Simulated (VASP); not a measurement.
**KTaO3: single point with r2SCAN**

KTaO3:

```
K Ta O
1.0
     3.99095    0.10366    0.10366
     0.10366    3.99095    0.10366
     0.10366    0.10366    3.99095
K Ta O
1 1 3
Cartesian
  2.0991 2.0991 2.0991
  0.0000 0.0000 0.0000
  1.9955 0.0518 0.0518
  0.0518 1.9955 0.0518
  0.0518 0.0518 1.9955
```

This cell differs from its parent crystal: ratio of the length along [111] to the lengths across it x 1.08, volume and fractional coordinates fixed.

```json
{"Program": "VASP 6.6.1", "Task": "single point", "Functional": "r2SCAN", "Potentials or basis": "VASP PAW PBE potentials, release 64 (K_sv, Ta_pv, O)", "Cutoff": "520 eV", "k mesh": "6 × 6 × 6", "Occupations": "gaussian, width 0.05 eV", "Spin": "no spin polarisation", "Dipole correction": "no", "Further INCAR settings": "ALGO = Normal; EDIFF = 1e-07; NBANDS = 27"}
```

* Pressure: 1.1 GPa
* Band gap on the k mesh: 2.42 eV (least direct gap 2.95 eV)

Stress tensor (GPa, compression positive):
```
 1.13 -5.57 -5.57
-5.57  1.13 -5.57
-5.57 -5.57  1.13
```

Levels at points of the mesh, in eV from the valence-band top:
```
           k point  band 16  band 17  band 18  band 19  band 20  band 21  band 22  band 23
(0.00, 0.00, 0.00)    -0.93    -0.92    -0.53    -0.53     2.42     2.42     2.63     6.95
(0.50, 0.00, 0.00)    -2.19    -1.59    -1.14    -0.71     2.66     5.27     5.36     7.00
(0.50, 0.50, 0.00)    -1.81    -1.53    -1.47    -0.06     5.24     5.42     6.66     8.00
(0.50, 0.50, 0.50)    -3.89    -0.07     0.00     0.00     6.71     6.71     6.95     9.42
```

Wall time 90 s on 1 thread of Intel(R) Xeon(R) 6975P-C (Granite Rapids), with other jobs on the host, peak memory 0.2 GiB.

Caveat: the PAW data sets were made with another functional, which shifts forces and pressure a little; spin-orbit coupling is left out, which moves the levels of the heavy elements. A k mesh can miss the band edges.
